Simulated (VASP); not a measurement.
# KMgF3 (Pm-3m) in VASP: notebook

The runs below take KMgF3 through single point, relaxation of volume and atoms at fixed shape, with PBEsol.

All numbers are computed with VASP 6.6.1; they aren't measurements. Logs are shortened: lines on timing, memory, paths and dates and some standing lists are left out, and cuts for length are marked.

## (1) The cell of the first run

The structure is cubic, space group Pm-3m (No. 221). The conventional cell has a = 3.991 Å, b = 3.991 Å, c = 3.991 Å, α = 90.00°, β = 90.00°, γ = 90.00°. Within 3.7 Å of K (site symmetry m-3m) lie 12 F at 2.82 Å and 8 Mg at 3.46 Å. Mg (site symmetry m-3m) has 6 F at 2.00 Å within 2.6 Å. F (site symmetry 4/mmm) has 2 Mg at 2.00 Å within 2.6 Å.

## (2) Single point, PBEsol

Contents of INCAR:

```
SYSTEM = KMgF3
  PREC = Accurate
  ENCUT = 700
  EDIFF = 1E-6
  ISMEAR = -1
  SIGMA = 0.05
  LREAL = Auto
  LASPH = .True.
  NELM = 120
  ALGO = Normal
  ISIF = 2
  LWAVE = .False.
  LCHARG = .False.
  GGA = PS
  NBANDS = 154
  ISYM = -1
  GGA_COMPAT = .False.
```

Contents of KPOINTS:

```
explicit points
1
Reciprocal
  0.25000000   0.25000000   0.25000000 1
```

Contents of POSCAR:

```
KMgF3
1.0
    7.9825440000      0.0000000000      0.0000000000
    0.0000000000      7.9825440000      0.0000000000
    0.0000000000      0.0000000000      7.9825440000
K Mg F
8 8 24
Direct
    0.0000000000      0.0000000000      0.0000000000
    0.0000000000      0.0000000000      0.5000000000
    0.0000000000      0.5000000000      0.0000000000
    0.0000000000      0.5000000000      0.5000000000
    0.5000000000      0.0000000000      0.0000000000
    0.5000000000      0.0000000000      0.5000000000
    0.5000000000      0.5000000000      0.0000000000
    0.5000000000      0.5000000000      0.5000000000
    0.2500000000      0.2500000000      0.2500000000
    0.2500000000      0.2500000000      0.7500000000
    0.2500000000      0.7500000000      0.2500000000
    0.2500000000      0.7500000000      0.7500000000
    0.7500000000      0.2500000000      0.2500000000
    0.7500000000      0.2500000000      0.7500000000
    0.7500000000      0.7500000000      0.2500000000
    0.7500000000      0.7500000000      0.7500000000
    0.2500000000      0.2500000000      0.0000000000
    0.2500000000      0.2500000000      0.5000000000
    0.2500000000      0.7500000000      0.0000000000
    0.2500000000      0.7500000000      0.5000000000
    0.7500000000      0.2500000000      0.0000000000
    0.7500000000      0.2500000000      0.5000000000
    0.7500000000      0.7500000000      0.0000000000
    0.7500000000      0.7500000000      0.5000000000
    0.0000000000      0.2500000000      0.2500000000
    0.0000000000      0.2500000000      0.7500000000
    0.0000000000      0.7500000000      0.2500000000
    0.0000000000      0.7500000000      0.7500000000
    0.5000000000      0.2500000000      0.2500000000
    0.5000000000      0.2500000000      0.7500000000
    0.5000000000      0.7500000000      0.2500000000
    0.5000000000      0.7500000000      0.7500000000
    0.2500000000      0.0000000000      0.2500000000
    0.2500000000      0.0000000000      0.7500000000
    0.2500000000      0.5000000000      0.2500000000
    0.2500000000      0.5000000000      0.7500000000
    0.7500000000      0.0000000000      0.2500000000
    0.7500000000      0.0000000000      0.7500000000
    0.7500000000      0.5000000000      0.2500000000
    0.7500000000      0.5000000000      0.7500000000
```

Potentials or basis: VASP PAW PBE potentials, release 64 (K_sv, Mg, F).

The run is started by

```sh
> cat potpaw_PBE.64/K_sv/POTCAR potpaw_PBE.64/Mg/POTCAR potpaw_PBE.64/F/POTCAR > POTCAR
> mpirun -np 1 vasp_std > vasp.out
```

OUTCAR:

```text
SYSTEM = KMgF3
   PREC = Accurate
   ENCUT = 700
   EDIFF = 1E-6
   ISMEAR = -1
   LREAL = Auto
   LASPH = .True.
   NELM = 120
   ISIF = 2
   GGA = PS
   ISYM = -1

 ion  position               nearest neighbor table
   1  0.000  0.000  0.000-  17 2.82  19 2.82  21 2.82  23 2.82  25 2.82  26 2.82  27 2.82  28 2.82
                            33 2.82  34 2.82  37 2.82  38 2.82  13 3.46  14 3.46  15 3.46  16 3.46
   2  0.000  0.000  0.500-  18 2.82  20 2.82  22 2.82  24 2.82  25 2.82  26 2.82  27 2.82  28 2.82
                            33 2.82  34 2.82  37 2.82  38 2.82  13 3.46  14 3.46  15 3.46  16 3.46
   3  0.000  0.500  0.000-  17 2.82  19 2.82  21 2.82  23 2.82  25 2.82  26 2.82  27 2.82  28 2.82
                            35 2.82  36 2.82  39 2.82  40 2.82  13 3.46  14 3.46  15 3.46  16 3.46
   4  0.000  0.500  0.500-  18 2.82  20 2.82  22 2.82  24 2.82  25 2.82  26 2.82  27 2.82  28 2.82
                            35 2.82  36 2.82  39 2.82  40 2.82  13 3.46  14 3.46  15 3.46  16 3.46
   5  0.500  0.000  0.000-  17 2.82  19 2.82  21 2.82  23 2.82  29 2.82  30 2.82  31 2.82  32 2.82
                            33 2.82  34 2.82  37 2.82  38 2.82  13 3.46  14 3.46  15 3.46  16 3.46
   6  0.500  0.000  0.500-  18 2.82  20 2.82  22 2.82  24 2.82  29 2.82  30 2.82  31 2.82  32 2.82
                            33 2.82  34 2.82  37 2.82  38 2.82  13 3.46  14 3.46  15 3.46  16 3.46
   7  0.500  0.500  0.000-  17 2.82  19 2.82  21 2.82  23 2.82  29 2.82  30 2.82  31 2.82  32 2.82
                            35 2.82  36 2.82  39 2.82  40 2.82  13 3.46  14 3.46  15 3.46  16 3.46
   8  0.500  0.500  0.500-  18 2.82  20 2.82  22 2.82  24 2.82  29 2.82  30 2.82  31 2.82  32 2.82
                            35 2.82  36 2.82  39 2.82  40 2.82  13 3.46  14 3.46  15 3.46  16 3.46
   9  0.250  0.250  0.250-  17 2.00  18 2.00  25 2.00  29 2.00  33 2.00  35 2.00   7 3.46   8 3.46
                             1 3.46   2 3.46   3 3.46   4 3.46   5 3.46   6 3.46
  10  0.250  0.250  0.750-  17 2.00  18 2.00  26 2.00  30 2.00  34 2.00  36 2.00   7 3.46   8 3.46
                             1 3.46   2 3.46   3 3.46   4 3.46   5 3.46   6 3.46
  11  0.250  0.750  0.250-  19 2.00  20 2.00  27 2.00  31 2.00  33 2.00  35 2.00   7 3.46   8 3.46
                             1 3.46   2 3.46   3 3.46   4 3.46   5 3.46   6 3.46
  12  0.250  0.750  0.750-  19 2.00  20 2.00  28 2.00  32 2.00  34 2.00  36 2.00   7 3.46   8 3.46
                             1 3.46   2 3.46   3 3.46   4 3.46   5 3.46   6 3.46
  13  0.750  0.250  0.250-  21 2.00  22 2.00  25 2.00  29 2.00  37 2.00  39 2.00   7 3.46   8 3.46
                             1 3.46   2 3.46   3 3.46   4 3.46   5 3.46   6 3.46
  14  0.750  0.250  0.750-  21 2.00  22 2.00  26 2.00  30 2.00  38 2.00  40 2.00   7 3.46   8 3.46
                             1 3.46   2 3.46   3 3.46   4 3.46   5 3.46   6 3.46
  15  0.750  0.750  0.250-  23 2.00  24 2.00  27 2.00  31 2.00  37 2.00  39 2.00   7 3.46   8 3.46
                             1 3.46   2 3.46   3 3.46   4 3.46   5 3.46   6 3.46
  16  0.750  0.750  0.750-  23 2.00  24 2.00  28 2.00  32 2.00  38 2.00  40 2.00   7 3.46   8 3.46
                             1 3.46   2 3.46   3 3.46   4 3.46   5 3.46   6 3.46
  17  0.250  0.250  0.000-   9 2.00  10 2.00   5 2.82   7 2.82   1 2.82   3 2.82
  18  0.250  0.250  0.500-   9 2.00  10 2.00   6 2.82   8 2.82   2 2.82   4 2.82
  19  0.250  0.750  0.000-  11 2.00  12 2.00   5 2.82   7 2.82   1 2.82   3 2.82
  20  0.250  0.750  0.500-  11 2.00  12 2.00   6 2.82   8 2.82   2 2.82   4 2.82
  21  0.750  0.250  0.000-  13 2.00  14 2.00   5 2.82   7 2.82   1 2.82   3 2.82
  22  0.750  0.250  0.500-  13 2.00  14 2.00   6 2.82   8 2.82   2 2.82   4 2.82
[... 16 lines left out ...]
  39  0.750  0.500  0.250-  13 2.00  15 2.00   7 2.82   8 2.82   3 2.82   4 2.82
  40  0.750  0.500  0.750-  14 2.00  16 2.00   7 2.82   8 2.82   3 2.82   4 2.82

IMPORTANT INFORMATION: All symmetrisations will be switched off!
NOSYMM: (Re-)initialisation of all symmetry stuff for point group C_1.

----------------------------------------------------------------------------------------

                                     Primitive cell

  volume of cell :     508.6558

  direct lattice vectors                    reciprocal lattice vectors
     7.982544000  0.000000000  0.000000000     0.125273346  0.000000000  0.000000000
     0.000000000  7.982544000  0.000000000     0.000000000  0.125273346  0.000000000
     0.000000000  0.000000000  7.982544000     0.000000000  0.000000000  0.125273346

  length of vectors
     7.982544000  7.982544000  7.982544000     0.125273346  0.125273346  0.125273346

  position of ions in fractional coordinates (direct lattice)
     0.000000000  0.000000000  0.000000000
     0.000000000  0.000000000  0.500000000
     0.000000000  0.500000000  0.000000000
     0.000000000  0.500000000  0.500000000
     0.500000000  0.000000000  0.000000000
     0.500000000  0.000000000  0.500000000
[... 32 lines left out ...]
     0.750000000  0.500000000  0.250000000
     0.750000000  0.500000000  0.750000000

  ion indices of the primitive-cell ions
   primitive index   ion index
                 1           1
                 2           2
                 3           3
                 4           4
                 5           5
                 6           6
[... 32 lines left out ...]
                39          39
                40          40

----------------------------------------------------------------------------------------

 KPOINTS: explicit points

Read explicit list of k-points.

 Found      1 k-points:

 Following reciprocal coordinates:
            Coordinates               Weight
  0.250000  0.250000  0.250000      1.000000
   k-points           NKPTS =      1   k-points in BZ     NKDIM =      1   number of bands    NBANDS=    154
   number of dos      NEDOS =    301   number of ions     NIONS =     40
   total plane-waves  NPLWV = 343000
   dimension x,y,z NGX =    70 NGY =   70 NGZ =   70
   dimension x,y,z NGXF=   140 NGYF=  140 NGZF=  140
   ions per type =               8   8  24
   NGX,Y,Z   is equivalent  to a cutoff of  14.58, 14.58, 14.58 a.u.
   NGXF,Y,Z  is equivalent  to a cutoff of  29.16, 29.16, 29.16 a.u.
 SYSTEM =  KMgF3
   PREC   = accura    normal or accurate (medium, high low for compatibility)
   ISTART =      0    job   : 0-new  1-cont  2-samecut
   ICHARG =      2    charge: 1-file 2-atom 10-const
   ISPIN  =      1    spin polarized calculation?
   LNONCOLLINEAR =      F non collinear calculations
   LSORBIT =      F    spin-orbit coupling
   LASPH  =      T    aspherical Exc in radial PAW
   ENCUT  =  700.0 eV  51.45 Ry    7.17 a.u.  17.22 17.22 17.22*2*pi/ulx,y,z
   NELM   =    120;   NELMIN=  2; NELMDL= -5     # of ELM steps
   EDIFF  = 0.1E-05   stopping-criterion for ELM
   LREAL  =      T    real-space projection
   EDIFFG = 0.1E-04   stopping-criterion for IOM
   NSW    =      0    number of steps for IOM
   IBRION =     -1    ionic relax: 0-MD 1-quasi-New 2-CG
   NFREE  =      0    steps in history (QN), initial steepest desc. (CG)
   ISIF   =      2    stress and relaxation
   ISYM   =     -1    0-nonsym 1-usesym 2-fastsym
   POTIM  = 0.5000    time-step for ionic-motion
   TEBEG  =    0.0;   TEEND  =   0.0 temperature during run
   PSTRESS=    0.0 pullay stress
   NELECT =     256.0000    total number of electrons
   NUPDOWN=      -1.0000    fix difference up-down
   EMIN   =  10.00;   EMAX   =-10.00  energy-range for DOS
   EFERMI =   0.00;   METHOD = LEGACY
   ISMEAR =    -1;   SIGMA  =   0.05  broadening in eV -4-tet -1-fermi 0-gaus
   EFERMI_NEDOS =   21; number of points for ismear=-14 and -15
   IALGO  =     38    algorithm
   IMIX   =      4    mixing-type and parameters
     AMIX     =   0.40;   BMIX     =  1.00
     AMIX_MAG =   1.60;   BMIX_MAG =  1.00
  volume/ion in A,a.u.               =      12.72        85.81
  Fermi-wavevector in a.u.,A,eV,Ry     =   1.302207  2.460815 23.072000  1.695744
  Thomas-Fermi vector in A             =   2.433291
   LORBIT       =      0    0 simple, 1 ext, 2 COOP (PROOUT), +10 PAW based schemes
   GGA     = PS    functional components
   LHFCALC =     F    Hartree Fock is set to
   AEXX    =    0.0000 exact exchange contribution
   IVDW    =     0    specifies the selected vdW correction
   LEPSILON=     F    determine dielectric tensor
   LRPA    =     F    only Hartree local field effects (RPA)
 non-spin polarized calculation
  energy-cutoff  :      700.00
  volume of cell :      508.66
 maximum number of plane-waves:     21404
 NGX is ok and might be reduce to    70
   NGX = 35   NGY = 35   NGZ = 35

 number of electron     255.9999807 magnetization

 Free energy of the ion-electron system (eV)
  ---------------------------------------------------
  ext. energy  EPLUGINS =         0.00000000
  ---------------------------------------------------
  free energy    TOTEN  =      -202.22963848 eV

  energy without entropy =     -202.22963848  energy(sigma->0) =     -202.22963848

 E-fermi :  -0.5717     XC(G=0):  -9.9233

 val. band max:       -1.8291235730   @ k =   0.2500   0.2500   0.2500
 cond. band min:       6.1435174838   @ k =   0.2500   0.2500   0.2500
 fundamental gap:      7.9726410568
 Fermi energy:        -0.5717137322

 k-point     1 :       0.2500    0.2500    0.2500
  band No.  band energies     occupation
      1     -27.2007      2.00000
      2     -27.1817      2.00000
      3     -27.1817      2.00000
      4     -27.1817      2.00000
      5     -27.1668      2.00000
      6     -27.1668      2.00000
[... 132 lines left out ...]
    139       9.0571      0.00000
    140       9.0571      0.00000
 [bands above 140 left out]

------------------------ aborting loop because EDIFF is reached ----------------------------------------

  FORCE on cell =-STRESS in cart. coord.  units (eV):
  Direction    XX          YY          ZZ          XY          YZ          ZX
  --------------------------------------------------------------------------------------
  -------------------------------------------------------------------------------------
  Total       -1.5413668     -1.5413572     -1.5425270     -0.2080898     -0.2081282     -0.2080982
  in kB       -4.8550378     -4.8550075     -4.8586923     -0.6554469     -0.6555676     -0.6554732
  external PRESSURE =      -4.8562459 kB  Pullay stress =       0.0000000 kB

 VOLUME and BASIS-vectors are now :
 -----------------------------------------------------------------------------
  energy-cutoff  :      700.00
  volume of cell :      508.66
      direct lattice vectors                 reciprocal lattice vectors
     7.982544000  0.000000000  0.000000000     0.125273346  0.000000000  0.000000000
     0.000000000  7.982544000  0.000000000     0.000000000  0.125273346  0.000000000
     0.000000000  0.000000000  7.982544000     0.000000000  0.000000000  0.125273346

 POSITION                                       TOTAL-FORCE (eV/Angst)
 -----------------------------------------------------------------------------------
      0.00000      0.00000      0.00000         0.000017      0.000007     -0.000002
      0.00000      0.00000      3.99127         0.000010     -0.000013      0.000006
      0.00000      3.99127      0.00000        -0.000003      0.000014      0.000019
      0.00000      3.99127      3.99127        -0.000008     -0.000016      0.000009
      3.99127      0.00000      0.00000        -0.000006      0.000001     -0.000011
      3.99127      0.00000      3.99127         0.000006      0.000002      0.000005
[... 32 lines left out ...]
      5.98691      3.99127      1.99564        -0.000017     -0.000015      0.000000
      5.98691      3.99127      5.98691        -0.000010     -0.000006     -0.000003
 -----------------------------------------------------------------------------------
    total drift:                                0.000004      0.000009      0.000042

  FREE ENERGIE OF THE ION-ELECTRON SYSTEM (eV)
  ---------------------------------------------------
  free  energy   TOTEN  =      -202.2296384796 eV

  energy  without entropy=     -202.2296384795  energy(sigma->0) =     -202.22963848
```

It took 5.3 min on 1 thread of Intel Xeon 8259CL, shared host; peak memory 0.68 GiB.

What came out:

* Free energy: -202.2296 eV
* Pressure: -0.5 GPa
* Band gap on the k mesh: 7.97 eV

Caveat: the PAW data sets were made with another functional, which shifts forces and pressure a little; a shifted mesh leaves out Γ, where band edges can lie. A k mesh can miss the band edges.

## (3) Relaxation of volume and atoms at fixed shape, PBEsol

Contents of INCAR:

```
PREC = Accurate
ENCUT = 700
EDIFF = 1E-7
ISMEAR = -1
SIGMA = 0.05
LREAL = Auto
LASPH = True
NELM = 120
ALGO = Normal
ISIF = 8
LWAVE = False
LCHARG = False
GGA = PS
IBRION = 2
NSW = 100
EDIFFG = -0.03
ISYM = -1
GGA_COMPAT = False
NELMIN = 4
```

KPOINTS is that of step 2.

POSCAR is that of step 2.

Potentials or basis: VASP PAW PBE potentials, release 64 (K_sv, Mg, F).

The run is started by

```sh
> cat potpaw_PBE.64/K_sv/POTCAR potpaw_PBE.64/Mg/POTCAR potpaw_PBE.64/F/POTCAR > POTCAR
> mpirun -np 1 vasp_std > vasp.out
```

Run time: 8.5 min. Hardware: 1 thread of Intel Xeon 8259CL, shared host; peak memory 0.82 GiB.

Results (log left out):

- Free energy: -202.2340 eV
- Relaxed volume: 12.65 Å³/atom
- Relaxed cell: a = 7.968 Å, b = 7.968 Å, c = 7.968 Å, α = 90.00°, β = 90.00°, γ = 90.00°
- Space group after relaxing (to 0.1 Å): Pm-3m (No. 221)
- Energy gained by relaxing: 0.1 meV/atom
- Ionic steps: 2
- Pressure after relaxing: 0.0 GPa
- Band gap on the k mesh: 8.02 eV

Step by step:
| step | energy change (eV) | largest force (eV/Å) | pressure (GPa) | volume (Å³) |
| --- | --- | --- | --- | --- |
| 1 | 0.0000 | 0.0000 | -0.47 | 508.66 |
| 2 | -0.0043 | 0.0000 | -0.04 | 505.91 |

Final structure:
```
K Mg F
1.0
     7.96817    0.00000    0.00000
     0.00000    7.96817    0.00000
     0.00000    0.00000    7.96817
K Mg F
8 8 24
Direct
  0.00000 0.00000 0.00000
  0.00000 0.00000 0.50000
  0.00000 0.50000 0.00000
  0.00000 0.50000 0.50000
  0.50000 0.00000 0.00000
  0.50000 0.00000 0.50000
  0.50000 0.50000 0.00000
  0.50000 0.50000 0.50000
  0.25000 0.25000 0.25000
  0.25000 0.25000 0.75000
  0.25000 0.75000 0.25000
  0.25000 0.75000 0.75000
  0.75000 0.25000 0.25000
  0.75000 0.25000 0.75000
  0.75000 0.75000 0.25000
  0.75000 0.75000 0.75000
  0.25000 0.25000 0.00000
  0.25000 0.25000 0.50000
  0.25000 0.75000 0.00000
  0.25000 0.75000 0.50000
  0.75000 0.25000 0.00000
  0.75000 0.25000 0.50000
  0.75000 0.75000 0.00000
  0.75000 0.75000 0.50000
  0.00000 0.25000 0.25000
  0.00000 0.25000 0.75000
  0.00000 0.75000 0.25000
  0.00000 0.75000 0.75000
  0.50000 0.25000 0.25000
  0.50000 0.25000 0.75000
  0.50000 0.75000 0.25000
  0.50000 0.75000 0.75000
  0.25000 0.00000 0.25000
  0.25000 0.00000 0.75000
  0.25000 0.50000 0.25000
  0.25000 0.50000 0.75000
  0.75000 0.00000 0.25000
  0.75000 0.00000 0.75000
  0.75000 0.50000 0.25000
  0.75000 0.50000 0.75000
```

Levels at points of the mesh, in eV from the valence-band top:
```tsv
k point	band 125	band 126	band 127	band 128	band 129	band 130	band 131	band 132
(0.25, 0.25, 0.25)	-0.04	-0.04	-0.04	0.00	8.02	9.57	9.57	9.57
```

Caveat: the PAW data sets were made with another functional, which shifts forces and pressure a little; a shifted mesh leaves out Γ, where band edges can lie.
